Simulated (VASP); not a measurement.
# Al (Fm-3m) in VASP: single point with LDA

Aim: the single point of Al with LDA.

All numbers are computed with VASP 6.6.1; they aren't measurements. Logs are shortened: lines on timing, memory, paths and dates and some standing lists are left out, and cuts for length are marked.

## 1. The cell of the first run

Symmetry: Fm-3m, No. 225, cubic system. The conventional cell has a = 3.984 Å, b = 3.984 Å, c = 3.984 Å, α = 90.00°, β = 90.00°, γ = 90.00°. Al (site symmetry m-3m) has 12 Al at 2.82 Å within 3.7 Å.

## 2. Single point, LDA

The input, INCAR:

```
SYSTEM = Al
PREC = Accurate
ENCUT = 500
EDIFF = 1E-6
ISMEAR = -4
SIGMA = 0.1
LREAL = .False.
LASPH = .True.
NELM = 120
ALGO = Normal
ISIF = 2
LWAVE = .False.
LCHARG = .False.
NBANDS = 8
ISYM = 0
GGA_COMPAT = .False.
```

The input, KPOINTS:

```
regular mesh
0
Gamma
  12 12 15
  0 0 0
```

The input, POSCAR:

```
Al
1.0
    2.8168395449      0.0000000000      0.0000000000
   -1.4084197725      2.4394546043      0.0000000000
    1.4084197725      0.8131515348      2.2999398575
Al
1
Direct
    0.0000000000      0.0000000000      0.0000000000
```

Potentials or basis: VASP PAW LDA potentials, release 64 (Al).

On the command line:

```bash
cat potpaw_LDA.64/Al/POTCAR > POTCAR
mpirun -np 1 vasp_std > vasp.out
```

OUTCAR:

```text
SYSTEM = Al
   PREC = Accurate
   ENCUT = 500
   EDIFF = 1E-6
   ISMEAR = -4
   LREAL = .False.
   LASPH = .True.
   NELM = 120
   ISIF = 2
   ISYM = 0

 ion  position               nearest neighbor table
   1  0.000  0.000  0.000-

IMPORTANT INFORMATION: All symmetrisations will be switched off!
NOSYMM: (Re-)initialisation of all symmetry stuff for point group C_1.

----------------------------------------------------------------------------------------

                                     Primitive cell

  volume of cell :      15.8042

  direct lattice vectors                    reciprocal lattice vectors
     2.816839545  0.000000000  0.000000000     0.355007797  0.204963847 -0.289862652
    -1.408419773  2.439454604  0.000000000     0.000000000  0.409927694 -0.144931326
     1.408419773  0.813151535  2.299939858     0.000000000  0.000000000  0.434793978

  length of vectors
     2.816839545  2.816839545  2.816839545     0.502056841  0.434793978  0.434793978

  position of ions in fractional coordinates (direct lattice)
     0.000000000  0.000000000  0.000000000

  ion indices of the primitive-cell ions
   primitive index   ion index
                 1           1

----------------------------------------------------------------------------------------

 KPOINTS: regular mesh

Automatic generation of k-mesh.
 Grid dimensions read from file:
 generate k-points for:   12   12   15

 Generating k-lattice:

  Cartesian coordinates                     Fractional coordinates (reciprocal lattice)
     0.029583983  0.017080321 -0.024155221     0.083333333 -0.000000000  0.000000000
     0.000000000  0.034160641 -0.012077611     0.000000000  0.083333333  0.000000000
     0.000000000  0.000000000  0.028986265     0.000000000  0.000000000  0.066666667

  Length of vectors
     0.041838070  0.036232832  0.028986265

  Shift w.r.t. Gamma in fractional coordinates (k-lattice)
     0.000000000  0.000000000  0.000000000

 -----------------------------------------------------------------------------
|                                                                             |
|           W    W    AA    RRRRR   N    N  II  N    N   GGGG   !!!           |
|           W    W   A  A   R    R  NN   N  II  NN   N  G    G  !!!           |
|           W    W  A    A  R    R  N N  N  II  N N  N  G       !!!           |
|           W WW W  AAAAAA  RRRRR   N  N N  II  N  N N  G  GGG   !            |
|           WW  WW  A    A  R   R   N   NN  II  N   NN  G    G                |
|           W    W  A    A  R    R  N    N  II  N    N   GGGG   !!!           |
|                                                                             |
|     Your reciprocal lattice and k-lattice belong to different lattice       |
|     classes:                                                                |
|                                                                             |
|        The reciprocal lattice is body-centered cubic,                       |
|        whereas your k-lattice is base-centered monoclinic.                  |
|                                                                             |
|     Results are often still useful ...                                      |
|                                                                             |
 -----------------------------------------------------------------------------

 WARNING: IBZKPT: internal override: KBLOWUP is changed to .FALSE.
      ... skipping the blow-up phase ...

 TETIRR: Found   6480 inequivalent tetrahedra from    12960

 Subroutine IBZKPT returns following result:
 ===========================================

 Found   1082 irreducible k-points:

 Following reciprocal coordinates:
            Coordinates               Weight
  0.000000  0.000000  0.000000      1.000000
  0.083333  0.000000  0.000000      2.000000
  0.166667  0.000000  0.000000      2.000000
  0.250000  0.000000  0.000000      2.000000
  0.333333  0.000000  0.000000      2.000000
  0.416667  0.000000  0.000000      2.000000
[... 16 lines left out ...]
  0.250000  0.166667  0.000000      2.000000
  0.333333  0.166667  0.000000      2.000000
 [... further k-points ...]
   k-points           NKPTS =   1082   k-points in BZ     NKDIM =   1082   number of bands    NBANDS=      8
   number of dos      NEDOS =    301   number of ions     NIONS =      1
   total plane-waves  NPLWV =  13824
   dimension x,y,z NGX =    24 NGY =   24 NGZ =   24
   dimension x,y,z NGXF=    48 NGYF=   48 NGZF=   48
   ions per type =               1
   NGX,Y,Z   is equivalent  to a cutoff of  14.16, 14.16, 14.16 a.u.
   NGXF,Y,Z  is equivalent  to a cutoff of  28.33, 28.33, 28.33 a.u.
 SYSTEM =  Al
   PREC   = accura    normal or accurate (medium, high low for compatibility)
   ISTART =      0    job   : 0-new  1-cont  2-samecut
   ICHARG =      2    charge: 1-file 2-atom 10-const
   ISPIN  =      1    spin polarized calculation?
   LNONCOLLINEAR =      F non collinear calculations
   LSORBIT =      F    spin-orbit coupling
   LASPH  =      T    aspherical Exc in radial PAW
   ENCUT  =  500.0 eV  36.75 Ry    6.06 a.u.   5.14  5.14  5.14*2*pi/ulx,y,z
   NELM   =    120;   NELMIN=  2; NELMDL= -5     # of ELM steps
   EDIFF  = 0.1E-05   stopping-criterion for ELM
   LREAL  =      F    real-space projection
   EDIFFG = 0.1E-04   stopping-criterion for IOM
   NSW    =      0    number of steps for IOM
   IBRION =     -1    ionic relax: 0-MD 1-quasi-New 2-CG
   NFREE  =      0    steps in history (QN), initial steepest desc. (CG)
   ISIF   =      2    stress and relaxation
   ISYM   =      0    0-nonsym 1-usesym 2-fastsym
   POTIM  = 0.5000    time-step for ionic-motion
   TEBEG  =    0.0;   TEEND  =   0.0 temperature during run
   PSTRESS=    0.0 pullay stress
   NELECT =       3.0000    total number of electrons
   NUPDOWN=      -1.0000    fix difference up-down
   EMIN   =  10.00;   EMAX   =-10.00  energy-range for DOS
   EFERMI =   0.00;   METHOD = LEGACY
   ISMEAR =    -4;   SIGMA  =   0.10  broadening in eV -4-tet -1-fermi 0-gaus
   EFERMI_NEDOS =   21; number of points for ismear=-14 and -15
   IALGO  =     38    algorithm
   IMIX   =      4    mixing-type and parameters
     AMIX     =   0.40;   BMIX     =  1.00
     AMIX_MAG =   1.60;   BMIX_MAG =  1.00
  volume/ion in A,a.u.               =      15.80       106.65
  Fermi-wavevector in a.u.,A,eV,Ry     =   0.940860  1.777967 12.044105  0.885217
  Thomas-Fermi vector in A             =   2.068313
   LORBIT       =      0    0 simple, 1 ext, 2 COOP (PROOUT), +10 PAW based schemes
   GGA     = CA    functional components
   LHFCALC =     F    Hartree Fock is set to
   AEXX    =    0.0000 exact exchange contribution
   IVDW    =     0    specifies the selected vdW correction
   LEPSILON=     F    determine dielectric tensor
   LRPA    =     F    only Hartree local field effects (RPA)
 non-spin polarized calculation
 Fermi weights with tetrahedron method witout Bloechl corrections
  energy-cutoff  :      500.00
  volume of cell :       15.80
 maximum number of plane-waves:       415
 NGX is ok and might be reduce to    24

 number of electron       3.0000000 magnetization

 Free energy of the ion-electron system (eV)
  ---------------------------------------------------
  ext. energy  EPLUGINS =         0.00000000
  ---------------------------------------------------
  free energy    TOTEN  =        -4.09367322 eV

  energy without entropy =       -4.09367322  energy(sigma->0) =       -4.09367322

 E-fermi :   8.2733     XC(G=0): -10.5044

 val. band max:        8.6052367851   @ k =  -0.4167   0.1667   0.2000
 cond. band min:       7.9947841892   @ k =  -0.4167   0.3333   0.3333
 fundamental gap:     -0.6104525959
 Fermi energy:         8.2732561284

 k-point     1 :       0.0000    0.0000    0.0000
  band No.  band energies     occupation
      1      -3.1546      2.00000
      2      21.0509      0.00000
      3      21.0516      0.00000
      4      21.0534      0.00000
      5      22.7042      0.00000
      6      22.7062      0.00000
      7      22.7071      0.00000
      8      25.1755      0.00000

 k-point     2 :       0.0833    0.0000    0.0000
  band No.  band energies     occupation
      1      -2.8964      2.00000
      2      19.3553      0.00000
      3      19.3573      0.00000
      4      19.6225      0.00000
      5      22.1393      0.00000
      6      24.7704      0.00000
      7      24.7724      0.00000
      8      25.3096      0.00000

 k-point     3 :       0.1667    0.0000    0.0000
  band No.  band energies     occupation
      1      -2.1246      2.00000
      2      17.4453      0.00000
      3      17.4472      0.00000
      4      17.5555      0.00000
      5      20.9001      0.00000
      6      20.9565      0.00000
      7      27.7030      0.00000
      8      27.7049      0.00000

 k-point     4 :       0.2500    0.0000    0.0000
  band No.  band energies     occupation
      1      -0.8484      2.00000
      2      15.8278      0.00000
      3      15.9314      0.00000
      4      15.9334      0.00000
      5      16.6732      0.00000
      6      19.5965      0.00000
      7      30.0298      0.00000
      8      30.5891      0.00000

 k-point     5 :       0.3333    0.0000    0.0000
  band No.  band energies     occupation
      1       0.9161      2.00000
      2      12.7170      0.00000
      3      14.5678      0.00000
      4      14.8473      0.00000
      5      14.8492      0.00000
      6      18.5304      0.00000
      7      31.5349      0.00000
      8      32.9919      0.00000
[... 177 lines left out ...]
 k-point    22 :       0.1667    0.1667    0.0000
  band No.  band energies     occupation
      1      -0.3413      2.00000
      2      11.3046      0.00006
      3      16.3745      0.00000
      4      17.0978      0.00000
      5      18.0826      0.00000
      6      23.0893      0.00000
      7      26.7409      0.00000
      8      28.3604      0.00000

 k-point    23 :       0.2500    0.1667    0.0000
  band No.  band energies     occupation
      1       1.4165      2.00000
      2      10.1107      0.05540
      3      13.2111      0.00000
      4      15.2873      0.00000
      5      16.8978      0.00000
      6      22.1114      0.00000
      7      28.2943      0.00000
      8      30.9930      0.00000

 k-point    24 :       0.3333    0.1667    0.0000
  band No.  band energies     occupation
      1       3.6247      2.00000
      2       9.2691      0.48257
      3       9.8151      0.00032
      4      14.6357      0.00000
      5      16.1693      0.00000
      6      21.4912      0.00000
      7      30.2064      0.00000
      8      32.6866      0.00000

 [... further k-points ...]

------------------------ aborting loop because EDIFF is reached ----------------------------------------

  FORCE on cell =-STRESS in cart. coord.  units (eV):
  Direction    XX          YY          ZZ          XY          YZ          ZX
  --------------------------------------------------------------------------------------
  -------------------------------------------------------------------------------------
  Total        0.0215250      0.0100363     -0.0103696      0.0019943     -0.0180180     -0.0141307
  in kB        2.1821357      1.0174542     -1.0512390      0.2021811     -1.8266126     -1.4325310
  external PRESSURE =       0.7161170 kB  Pullay stress =       0.0000000 kB

 VOLUME and BASIS-vectors are now :
 -----------------------------------------------------------------------------
  energy-cutoff  :      500.00
  volume of cell :       15.80
      direct lattice vectors                 reciprocal lattice vectors
     2.816839545  0.000000000  0.000000000     0.355007797  0.204963847 -0.289862652
    -1.408419773  2.439454604  0.000000000     0.000000000  0.409927694 -0.144931326
     1.408419773  0.813151535  2.299939858     0.000000000  0.000000000  0.434793978

 POSITION                                       TOTAL-FORCE (eV/Angst)
 -----------------------------------------------------------------------------------
      0.00000      0.00000      0.00000         0.000000      0.000000      0.000000
 -----------------------------------------------------------------------------------
    total drift:                                0.000000      0.000000      0.000000

  FREE ENERGIE OF THE ION-ELECTRON SYSTEM (eV)
  ---------------------------------------------------
  free  energy   TOTEN  =        -4.0936732166 eV

  energy  without entropy=       -4.0936732166  energy(sigma->0) =       -4.09367322
```

Wall time 52 s (1 thread of Intel Xeon (Emerald Rapids), shared host); peak memory 0.22 GiB.

Results:

```yaml
Free_energy: -4.0937 eV
Pressure: 0.1 GPa
Band_gap_on_the_k_mesh: zero (an odd number of electrons rules out a gap without spin polarisation)
```

Caveat: tetrahedron occupations give inexact forces and stress in metals.
